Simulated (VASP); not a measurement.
# LiBe (Pm-3m) in VASP: notebook, part 3 of 3

VASP 6.6.1.

**6. Relaxation of cell and atoms, PBE, target pressure 30 GPa, at which the enthalpy is minimised**

The input, INCAR:

```
SYSTEM = LiBe
PREC     = Accurate       ! precision mode
ENCUT    = 600            ! plane-wave cutoff, eV
EDIFF    = 1E-6           ! SCF threshold, eV
ISMEAR   = -1             ! smearing method
SIGMA    = 0.1            ! smearing width, eV
LREAL    = .False.        ! projectors in reciprocal space
LASPH    = .True.         ! aspherical terms in the spheres
NELM     = 100            ! most SCF steps
ALGO     = Normal         ! electronic algorithm
ISIF     = 3              ! what is computed and relaxed
LWAVE    = .False.        ! write WAVECAR
LCHARG   = .False.        ! write CHGCAR
GGA      = PE             ! functional
IBRION   = 2              ! ionic algorithm
NSW      = 80             ! ionic steps
EDIFFG   = -0.03          ! ionic threshold
PSTRESS  = 300.0
```

The input, KPOINTS:

```
regular mesh
0
Gamma
  16 16 16
  0 0 0
```

The input, POSCAR:

```
LiBe
1.0
    2.8100000000      0.0000000000      0.0000000000
    0.0000000000      2.8100000000      0.0000000000
    0.0000000000      0.0000000000      2.8100000000
Li Be
1 1
Direct
    0.0000000000      0.0000000000      0.0000000000
    0.5000000000      0.5000000000      0.5000000000
```

Potentials or basis: VASP PAW PBE potentials, release 64 (Li_sv, Be).

On the command line:

```console
cat potpaw_PBE.64/Li_sv/POTCAR potpaw_PBE.64/Be/POTCAR > POTCAR
mpirun -np 1 vasp_std > vasp.out
```

OUTCAR:

```text
SYSTEM = LiBe
   PREC = Accurate
   ENCUT = 600
   EDIFF = 1E-6
   ISMEAR = -1
   LREAL = .False.
   LASPH = .True.
   NELM = 100
   ISIF = 3
   GGA = PE
   IBRION = 2
   NSW = 80
   EDIFFG = -0.03
   PSTRESS = 300.0

 ion  position               nearest neighbor table
   1  0.000  0.000  0.000-   2 2.43   2 2.43   2 2.43   2 2.43   2 2.43   2 2.43   2 2.43   2 2.43

   2  0.500  0.500  0.500-   1 2.43   1 2.43   1 2.43   1 2.43   1 2.43   1 2.43   1 2.43   1 2.43

  LATTYP: Found a simple cubic cell.
 ALAT       =     2.8100000000

  Lattice vectors:

 A1 = (   2.8100000000,   0.0000000000,   0.0000000000)
 A2 = (   0.0000000000,   2.8100000000,   0.0000000000)
 A3 = (   0.0000000000,   0.0000000000,   2.8100000000)

Analysis of symmetry for initial positions (statically):
=====================================================================
 Subroutine PRICEL returns:
 Original cell was already a primitive cell.

 Routine SETGRP: Setting up the symmetry group for a
 simple cubic supercell.

 Subroutine GETGRP returns: Found 48 space group operations
 (whereof 48 operations were pure point group operations)
 out of a pool of 48 trial point group operations.

The static configuration has the point symmetry O_h .

Analysis of symmetry for dynamics (positions and initial velocities):
=====================================================================
 Subroutine PRICEL returns:
 Original cell was already a primitive cell.

 Routine SETGRP: Setting up the symmetry group for a
 simple cubic supercell.

 Subroutine GETGRP returns: Found 48 space group operations
 (whereof 48 operations were pure point group operations)
 out of a pool of 48 trial point group operations.

The dynamic configuration has the point symmetry O_h .

 Subroutine INISYM returns: Found 48 space group operations
 (whereof 48 operations are pure point group operations),
 and found     1 'primitive' translations

----------------------------------------------------------------------------------------

                                     Primitive cell

  volume of cell :      22.1880

  direct lattice vectors                    reciprocal lattice vectors
     2.810000000  0.000000000  0.000000000     0.355871886  0.000000000  0.000000000
     0.000000000  2.810000000  0.000000000     0.000000000  0.355871886  0.000000000
     0.000000000  0.000000000  2.810000000     0.000000000  0.000000000  0.355871886

  length of vectors
     2.810000000  2.810000000  2.810000000     0.355871886  0.355871886  0.355871886

  position of ions in fractional coordinates (direct lattice)
     0.000000000  0.000000000  0.000000000
     0.500000000  0.500000000  0.500000000

  ion indices of the primitive-cell ions
   primitive index   ion index
                 1           1
                 2           2

----------------------------------------------------------------------------------------

 KPOINTS: regular mesh

Automatic generation of k-mesh.
 Grid dimensions read from file:
 generate k-points for:   16   16   16

 Generating k-lattice:

  Cartesian coordinates                     Fractional coordinates (reciprocal lattice)
     0.022241993  0.000000000  0.000000000     0.062500000  0.000000000  0.000000000
     0.000000000  0.022241993  0.000000000     0.000000000  0.062500000  0.000000000
     0.000000000  0.000000000  0.022241993     0.000000000  0.000000000  0.062500000

  Length of vectors
     0.022241993  0.022241993  0.022241993

  Shift w.r.t. Gamma in fractional coordinates (k-lattice)
     0.000000000  0.000000000  0.000000000

 Subroutine IBZKPT returns following result:
 ===========================================

 Found    165 irreducible k-points:

 Following reciprocal coordinates:
            Coordinates               Weight
  0.000000  0.000000  0.000000      1.000000
  0.062500  0.000000  0.000000      6.000000
  0.125000  0.000000  0.000000      6.000000
  0.187500  0.000000  0.000000      6.000000
  0.250000  0.000000  0.000000      6.000000
  0.312500  0.000000  0.000000      6.000000
[... 16 lines left out ...]
  0.437500  0.125000  0.000000     24.000000
  0.500000  0.125000  0.000000     12.000000
 [... further k-points ...]
   k-points           NKPTS =    165   k-points in BZ     NKDIM =    165   number of bands    NBANDS=      6
   number of dos      NEDOS =    301   number of ions     NIONS =      2
   total plane-waves  NPLWV =  13824
   dimension x,y,z NGX =    24 NGY =   24 NGZ =   24
   dimension x,y,z NGXF=    48 NGYF=   48 NGZF=   48
   ions per type =               1   1
   NGX,Y,Z   is equivalent  to a cutoff of  14.20, 14.20, 14.20 a.u.
   NGXF,Y,Z  is equivalent  to a cutoff of  28.40, 28.40, 28.40 a.u.
 SYSTEM =  LiBe
   PREC   = accura    normal or accurate (medium, high low for compatibility)
   ISTART =      0    job   : 0-new  1-cont  2-samecut
   ICHARG =      2    charge: 1-file 2-atom 10-const
   ISPIN  =      1    spin polarized calculation?
   LNONCOLLINEAR =      F non collinear calculations
   LSORBIT =      F    spin-orbit coupling
   LASPH  =      T    aspherical Exc in radial PAW
   ENCUT  =  600.0 eV  44.10 Ry    6.64 a.u.   5.61  5.61  5.61*2*pi/ulx,y,z
   NELM   =    100;   NELMIN=  2; NELMDL= -5     # of ELM steps
   EDIFF  = 0.1E-05   stopping-criterion for ELM
   LREAL  =      F    real-space projection
   EDIFFG = -.3E-01   stopping-criterion for IOM
   NSW    =     80    number of steps for IOM
   IBRION =      2    ionic relax: 0-MD 1-quasi-New 2-CG
   NFREE  =      1    steps in history (QN), initial steepest desc. (CG)
   ISIF   =      3    stress and relaxation
   ISYM   =      2    0-nonsym 1-usesym 2-fastsym
   POTIM  = 0.5000    time-step for ionic-motion
   TEBEG  =    0.0;   TEEND  =   0.0 temperature during run
   PSTRESS=  300.0 pullay stress
   NELECT =       5.0000    total number of electrons
   NUPDOWN=      -1.0000    fix difference up-down
   EMIN   =  10.00;   EMAX   =-10.00  energy-range for DOS
   EFERMI =   0.00;   METHOD = LEGACY
   ISMEAR =    -1;   SIGMA  =   0.10  broadening in eV -4-tet -1-fermi 0-gaus
   EFERMI_NEDOS =   21; number of points for ismear=-14 and -15
   IALGO  =     38    algorithm
   IMIX   =      4    mixing-type and parameters
     AMIX     =   0.40;   BMIX     =  1.00
     AMIX_MAG =   1.60;   BMIX_MAG =  1.00
  volume/ion in A,a.u.               =      11.09        74.87
  Fermi-wavevector in a.u.,A,eV,Ry     =   0.996227  1.882597 13.503363  0.992469
  Thomas-Fermi vector in A             =   2.128302
   LORBIT       =      0    0 simple, 1 ext, 2 COOP (PROOUT), +10 PAW based schemes
   GGA     = PE    functional components
   LHFCALC =     F    Hartree Fock is set to
   AEXX    =    0.0000 exact exchange contribution
   IVDW    =     0    specifies the selected vdW correction
   LEPSILON=     F    determine dielectric tensor
   LRPA    =     F    only Hartree local field effects (RPA)
 conjugate gradient relaxation of ions
 non-spin polarized calculation
  energy-cutoff  :      600.00
  volume of cell :       22.19
 maximum number of plane-waves:       756
 NGX is ok and might be reduce to    24

--------------------------------------- Ionic step        1  -------------------------------------------

 number of electron       5.0000007 magnetization

 Free energy of the ion-electron system (eV)
  ---------------------------------------------------
  ext. energy  EPLUGINS =         0.00000000
  ---------------------------------------------------
  free energy    TOTEN  =        -4.95637622 eV

  energy without entropy =       -4.93946067  energy(sigma->0) =       -4.94791844

 E-fermi :   2.9174     XC(G=0):  -9.1579

 val. band max:        2.8313104571   @ k =   0.5000   0.4375   0.2500
 cond. band min:       2.9340504255   @ k =   0.5000   0.5000   0.2500
 fundamental gap:      0.1027399684
 Fermi energy:         2.9174288393

 k-point     1 :       0.0000    0.0000    0.0000
  band No.  band energies     occupation
      1     -41.7431      2.00000
      2      -3.5981      2.00000
      3       9.0967      0.00000
      4       9.0967      0.00000
      5       9.0967      0.00000
      6      13.6337      0.00000

 k-point     2 :       0.0625    0.0000    0.0000
  band No.  band energies     occupation
      1     -41.7423      2.00000
      2      -3.5480      2.00000
      3       8.4550      0.00000
      4       9.1606      0.00000
      5       9.1606      0.00000
      6      13.7073      0.00000
[... 271 lines left out ...]
  enthalpy is  TOTEN    =        -1.5150470155 eV   P V=        3.0338439579

--------------------------------------- Ionic step        3  -------------------------------------------

 number of electron       5.0000001 magnetization

 Free energy of the ion-electron system (eV)
  ---------------------------------------------------
  ext. energy  EPLUGINS =         0.00000000
  ---------------------------------------------------
  free energy    TOTEN  =        -4.50188117 eV

  energy without entropy =       -4.48828769  energy(sigma->0) =       -4.49508443

 E-fermi :   4.7556     XC(G=0): -10.2196

 val. band max:        4.6908752440   @ k =   0.5000   0.5000   0.2500
 cond. band min:       4.7948452932   @ k =   0.3750   0.3750   0.1875
 fundamental gap:      0.1039700491
 Fermi energy:         4.7556479661

 k-point     1 :       0.0000    0.0000    0.0000
  band No.  band energies     occupation
      1     -39.4927      2.00000
      2      -2.3480      2.00000
      3      12.6839      0.00000
      4      12.6839      0.00000
      5      12.6839      0.00000
      6      17.6641      0.00000

 k-point     2 :       0.0625    0.0000    0.0000
  band No.  band energies     occupation
      1     -39.4903      2.00000
      2      -2.2960      2.00000
      3      11.8103      0.00000
      4      12.7666      0.00000
      5      12.7666      0.00000
      6      17.7560      0.00000
[... 227 lines left out ...]
  FREE ENERGIE OF THE ION-ELECTRON SYSTEM (eV)
  ---------------------------------------------------
  free  energy   TOTEN  =        -4.5018811655 eV

  energy  without entropy=       -4.4882876918  energy(sigma->0) =       -4.49508443

  enthalpy is  TOTEN    =        -1.5173142469 eV   P V=        2.9845669186

 reached required accuracy - stopping structural energy minimisation
```

Run time: 13 s. Hardware: 1 thread of Intel Xeon 8481C, shared host; peak memory 0.16 GiB.

What came out:

| Quantity | Value |
| --- | --- |
| Free energy | -4.5019 eV |
| Relaxed volume | 7.97 Å³/atom |
| Relaxed cell | a = 2.517 Å, b = 2.517 Å, c = 2.517 Å, α = 90.00°, β = 90.00°, γ = 90.00° |
| Space group after relaxing (to 0.1 Å) | Pm-3m (No. 221) |
| Energy change on relaxing (the run minimises the enthalpy) | +227.2 meV/atom |
| Ionic steps | 3 |
| Pressure after relaxing | 29.8 GPa |
| Band gap on the k mesh | zero (an odd number of electrons rules out a gap without spin polarisation) |

The path:
| step | energy change (eV) | largest force (eV/Å) | pressure (GPa) | volume (Å³) |
| --- | --- | --- | --- | --- |
| 1 | 0.0000 | 0.0000 | 0.22 | 22.19 |
| 2 | 0.4075 | 0.0000 | 27.50 | 16.20 |
| 3 | 0.4545 | 0.0000 | 29.77 | 15.94 |

Final structure:
```xyz
2
Lattice="2.5167 0.0000 0.0000 0.0000 2.5167 0.0000 0.0000 0.0000 2.5167" Properties=species:S:1:pos:R:3 pbc="T T T"
Li    0.0000    0.0000    0.0000
Be    1.2583    1.2583    1.2583
```

Caveat: the cutoff is under 1.25 times the usual one of these potentials, so pressure, stress and relaxed cells hold a basis-set (Pulay) error; the cell is relaxed towards a set pressure, so the run minimises the enthalpy, not the energy; the volume moved by over 15 % at a fixed basis, so the end points are rough.

**7. Overview**

| task | cell | cutoff (eV) | gap on the mesh (eV) | pressure (GPa) |
| --- | --- | --- | --- | --- |
| relaxation of cell and atoms | relaxed to 20 GPa from a = 2.810 Å, 2 atoms | 600 | none | 20.0 |
| single point | a = 2.673 Å, 2 atoms | 520 | none | - |
| single point | a = 2.582 Å, 2 atoms | 520 | none | - |
| relaxation of cell and atoms | relaxed from a = 2.810 Å, 2 atoms | 600 | none | 0.2 |
| relaxation of cell and atoms | relaxed to 30 GPa from a = 2.810 Å, 2 atoms | 600 | none | 29.8 |

Alike in all rows: level PBE; potentials or basis VASP PAW PBE potentials, release 64 (Li_sv, Be); no spin polarisation; k mesh 16 × 16 × 16; smearing fermi-dirac 0.1 eV.

Caveats: the cutoff is under 1.25 times the usual one of these potentials, so pressure, stress and relaxed cells hold a basis-set (Pulay) error; the cell is relaxed towards a set pressure, so the run minimises the enthalpy, not the energy (at least some runs); the volume moved by over 15 % at a fixed basis, so the end points are rough (at least some runs); the relaxation stopped at its first step, so nothing moved (at least some runs).

Absolute energies hang on the potentials; compare differences alone.

The gap in the log of VASP goes by the Fermi energy; the results here count the filled bands.